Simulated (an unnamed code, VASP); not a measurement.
## One calculation of GaN, two programs

The input INCAR:

```
  PREC = Accurate
  ENCUT = 520
  EDIFF = 1E-6
  ISMEAR = 1
  SIGMA = 0.02
  LREAL = False
  LASPH = True
  NELM = 100
  ALGO = Normal
  ISIF = 2
  LWAVE = False
  LCHARG = True
  GGA = RE
  LELF = True
  LVHAR = True
  NBANDS = 26
```

The input KPOINTS:

```
regular mesh
0
Gamma
  12 12 6
```

POSCAR

```
GaN
1.0
    3.1824709805      0.0000000000      0.0000000000
   -1.5912354902      2.7561007159      0.0000000000
    0.0000000000      0.0000000000      5.1853625407
Ga N
2 2
Direct
    0.6666666667      0.3333333333      0.4990712460
    0.3333333333      0.6666666667     -0.0009287540
    0.6666666667      0.3333333333      0.8758287540
    0.3333333333      0.6666666667      0.3758287540
```

Input for the unnamed code:

```yaml
crystal:
  lattice:
    - [3.1824709805, 0.0, 0.0]
    - [-1.5912354902, 2.7561007159, 0.0]
    - [0.0, 0.0, 5.1853625407]
  atoms:
    - { symbol: Ga, position: [0.6666666667, 0.3333333333, 0.499071246] }
    - { symbol: Ga, position: [0.3333333333, 0.6666666667, -0.000928754] }
    - { symbol: "N", position: [0.6666666667, 0.3333333333, 0.875828754] }
    - { symbol: "N", position: [0.3333333333, 0.6666666667, 0.375828754] }
kpoints:
  mp_grid: { grid: [12, 12, 6] }
hamiltonian:
  xc: revpbe
scf:
  occupations: { method: methfessel_paxton, width: 0.005 }
output:
  forces: true
  eigenvalues: true
  stress: true
```

Alike in both runs: task single point; functional revPBE; k mesh 12 × 12 × 6; no spin polarisation.

```csv
,VASP,unnamed code
version,VASP 6.6.1,unnamed code
potentials or method,"VASP PAW PBE potentials, release 64 (Ga_d, N)","scalar-relativistic, plane waves, PAW"
plane-wave cutoff (eV),520,420
occupations,"methfessel-paxton of order 1, width 0.02 eV","methfessel-paxton of order 1, width 0.005 eV"
valence electrons in the cell,36,36
```

```tsv
	VASP	unnamed code	unnamed code less VASP
gap on the k mesh at the Fermi level (eV)	1.99	1.96	-0.022
pressure (GPa)	9.1	9.3	+0.13
traceless stress, the component that is largest in VASP (GPa)	-0.10	-0.13	-0.040
rms of the force components (eV/Å)	0.004	0.005	+0.0006
```

VASP's potentials were made for PBE, not for revPBE. Atom by atom the forces differ by 0.001 eV/Å (rms over components).

Run times:

- unnamed code: 6.8 s of wall time on 1 thread of an Arm Neoverse V2, started by `dft run input.yaml --threads 1 --pin off --max-ram 2560MiB --backend cpu --events-out ev --progress --plain --runs-dir out`.

Each time is that of a single run on a shared host, so it is rough. A time includes anything else that the run computed. The unnamed code was a development build. These times show the scale of the cost.
